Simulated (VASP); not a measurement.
Mg: single point with PBE

Mg:

```
CELL_PARAMETERS angstrom
0.00000 3.21500 3.21500
3.21500 0.00000 3.21500
3.21500 3.21500 0.00000
ATOMIC_POSITIONS crystal
Mg 0.25000 0.25000 0.25000
Mg 0.75000 0.75000 0.75000
```

```json
{
 "Program": "VASP 6.6.1",
 "Task": "single point",
 "Functional": "PBE",
 "Potentials or basis": "VASP PAW PBE potentials, release 64 (Mg)",
 "Cutoff": "520 eV",
 "k mesh": "10 × 10 × 10",
 "Occupations": "gaussian, width 0.1 eV",
 "Spin": "no spin polarisation"
}
```

The pressure is -3.0 GPa and the band gap on the k mesh is zero (bands 2 and 3 overlap by 4.82 eV).

Levels at points of the mesh, in eV from the Fermi level:
```csv
k point,band 1,band 2,band 3,band 4,band 5,band 6,band 7
"(0.00, 0.00, 0.00)",-5.47,3.86,3.86,3.86,5.44,5.44,5.44
"(0.50, 0.00, 0.00)",-2.79,-2.79,3.68,3.68,3.68,3.68,5.42
"(0.50, 0.50, 0.00)",-2.25,-1.52,1.21,1.21,1.37,2.82,9.60
```

It took 22 s on 1 thread of Intel(R) Xeon(R) Platinum 8488C (Sapphire Rapids), with other jobs on the host, peak memory 0.2 GiB.
